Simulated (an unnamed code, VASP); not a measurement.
## Two plane-wave programs on Ba2C

INCAR

```
SYSTEM = Ba2C
PREC = Accurate
ENCUT = 1300
EDIFF = 1E-6
ISMEAR = -1
SIGMA = 0.02
LREAL = .False.
LASPH = .True.
NELM = 120
ALGO = Normal
ISIF = 2
LWAVE = .False.
LCHARG = .True.
GGA = PE
LELF = .True.
LVHAR = .True.
NBANDS = 19
GGA_COMPAT = .False.
```

KPOINTS

```
regular mesh
0
Gamma
  6 6 6
  0 0 0
```

The input POSCAR:

```
Ba2C
1.0
    0.0000000000      3.5515068259      3.5515068259
    3.5515068259      0.0000000000      3.5515068259
    3.5515068259      3.5515068259      0.0000000000
C Ba
1 2
Direct
    0.0000000000      0.0000000000      0.0000000000
    0.2500000000      0.2500000000      0.2500000000
    0.7500000000      0.7500000000      0.7500000000
```

Input for the unnamed code:

```yaml
crystal:
  lattice:
    - [0.0, 3.5515068259, 3.5515068259]
    - [3.5515068259, 0.0, 3.5515068259]
    - [3.5515068259, 3.5515068259, 0.0]
  atoms:
    - { symbol: C, position: [0.0, 0.0, 0.0] }
    - { symbol: Ba, position: [0.25, 0.25, 0.25] }
    - { symbol: Ba, position: [0.75, 0.75, 0.75] }
kpoints:
  mp_grid: { grid: [6, 6, 6] }
hamiltonian:
  xc: pbe
scf:
  occupations: { method: fermi_dirac, width: 0.02 }
  n_extra_bands: 4
output:
  forces: true
  stress: true
  eigenvalues: true
```

Alike in both runs: task single point; functional PBE; k mesh 6 × 6 × 6; occupations fermi-dirac, width 0.02 eV; no spin polarisation.

```csv
,VASP,unnamed code
version,VASP 6.6.1,unnamed code
potentials or method,"VASP PAW PBE potentials, release 64 (C_h, Ba_sv)","plane waves, PAW"
plane-wave cutoff (eV),1300,420
valence electrons in the cell,24,24
```

The unnamed code gave:

```
pressure (GPa) : -0.9
```

Question: What did VASP give for the same quantities?

Answer: Pressure (GPa): 0.2.

The functional is the same, so the differences come from potentials, cutoffs and numerics.

Neither program's run includes spin-orbit coupling.

Time and hardware:

- unnamed code: 0.79 s of wall time on 2 threads of an Arm Neoverse V2, started by `dft run input.yaml --threads 2 --pin off --max-ram 2764MiB --backend cpu --events-out ev --progress --plain --runs-dir out`.

Each time is that of a single run on a host shared with other jobs, which can slow it. A time includes anything else that the run computed. The unnamed code was a development build. These times show the scale of the cost.
